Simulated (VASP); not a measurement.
Crystal: NaIrF3.

```
Na Ir F
1.0
     3.17024    0.00000    0.00000
     1.58512   -5.15723    0.00000
     0.00000    0.00000   -7.53601
Na Ir F
2 2 6
Cartesian
  3.1702 -2.6230 -5.6520
  1.5851 -2.5343 -1.8840
  0.0000 0.0000 0.0000
  0.0000 0.0000 -3.7680
  1.5851 -4.2887 -5.6520
  3.1702 -0.8685 -1.8840
  3.1702 -3.8390 -0.4243
  1.5851 -1.3182 -4.1923
  1.5851 -1.3182 -7.1117
  3.1702 -3.8390 -3.3437
```

| Property | Result |
| --- | --- |
| Program | VASP 6.6.1 |
| Task | relaxation of cell and atoms |
| Functional | PBE |
| Potentials or basis | VASP PAW PBE potentials, release 64 (Na_pv, Ir, F) |
| Cutoff | 600 eV |
| k mesh | 6 × 6 × 3 |
| Occupations | fermi-dirac, width 0.1 eV |
| Spin | no spin polarisation |

At the start: pressure 13.5 GPa; volume 12.32 Å³/atom.

Problem. How do energy, volume and symmetry change on relaxing?

Solution. Over 25 steps the energy falls by 124.0 meV/atom and the volume is 13.36 Å³/atom (+8.5 %); space group Cmcm (No. 63, to 0.1 Å) before and after.

The path:
| step | energy change (eV) | largest force (eV/Å) | pressure (GPa) | volume (Å³) |
| --- | --- | --- | --- | --- |
| 1 | 0.0000 | 1.0792 | 13.52 | 123.21 |
| 2 | -0.5125 | 0.6373 | -4.88 | 142.65 |
| 3 | -0.6340 | 0.2227 | -0.41 | 136.01 |
| 4 | -0.6987 | 0.2995 | -0.43 | 135.90 |
| 5 | -0.9081 | 0.5037 | -0.82 | 135.38 |
| 6 | -1.0732 | 0.4528 | -2.14 | 133.45 |
| 7 | -1.0864 | 0.5638 | -1.69 | 134.33 |
| 8 | -1.0957 | 0.5431 | -1.85 | 134.08 |
| 9 | -1.1411 | 0.2902 | -0.15 | 131.84 |
| 10 | -1.1430 | 0.2330 | 0.31 | 131.27 |
| 11 | -1.1658 | 0.1695 | 0.51 | 131.50 |
| 12 | -1.1898 | 0.0746 | 1.09 | 132.05 |
| 13 | -1.2067 | 0.0723 | -0.06 | 133.70 |
| 14 | -1.2108 | 0.1223 | -1.03 | 135.16 |
| 15 | -1.2258 | 0.0844 | -0.85 | 135.13 |
| 16 | -1.2358 | 0.0505 | -0.53 | 135.06 |
| 17 | -1.2360 | 0.0463 | -0.48 | 135.04 |
| 18 | -1.2376 | 0.0527 | 0.20 | 134.09 |
| 19 | -1.2376 | 0.0478 | 0.09 | 134.24 |
| 20 | -1.2386 | 0.0351 | 0.03 | 134.13 |
| 21 | -1.2389 | 0.0248 | -0.05 | 133.99 |
| 22 | -1.2393 | 0.0178 | -0.02 | 133.82 |
| 23 | -1.2395 | 0.0133 | 0.03 | 133.55 |
| 24 | -1.2395 | 0.0139 | 0.03 | 133.57 |
| 25 | -1.2396 | 0.0099 | -0.02 | 133.64 |

Final structure:
```xyz
10
Lattice="3.6734 0.0000 0.0000 1.8367 -5.0018 0.0000 0.0000 0.0000 -7.2736" Properties=species:S:1:pos:R:3 pbc="T T T"
Na    3.6734   -2.5009   -5.4552
Na    1.8367   -2.5009   -1.8184
Ir    1.8367   -5.0018    0.0000
Ir    1.8367   -5.0018   -3.6368
F     1.8367   -4.0158   -5.4552
F     3.6734   -0.9860   -1.8184
F     3.6734   -3.8184   -0.2844
F     1.8367   -1.1834   -3.9212
F     1.8367   -1.1834   -6.9893
F     3.6734   -3.8184   -3.3524
```

Caveat: a cell axis changed by over 15 % at a fixed basis, so the end point is rough.

Timing: the PBE cell relaxation behind this (10 atoms in its input) took 33 min of wall time on one MPI rank of Intel Xeon 6975P-C (Granite Rapids). Command: `mpirun -np 1 vasp_std > vasp.out`. The host was shared with other jobs, which can slow a run.
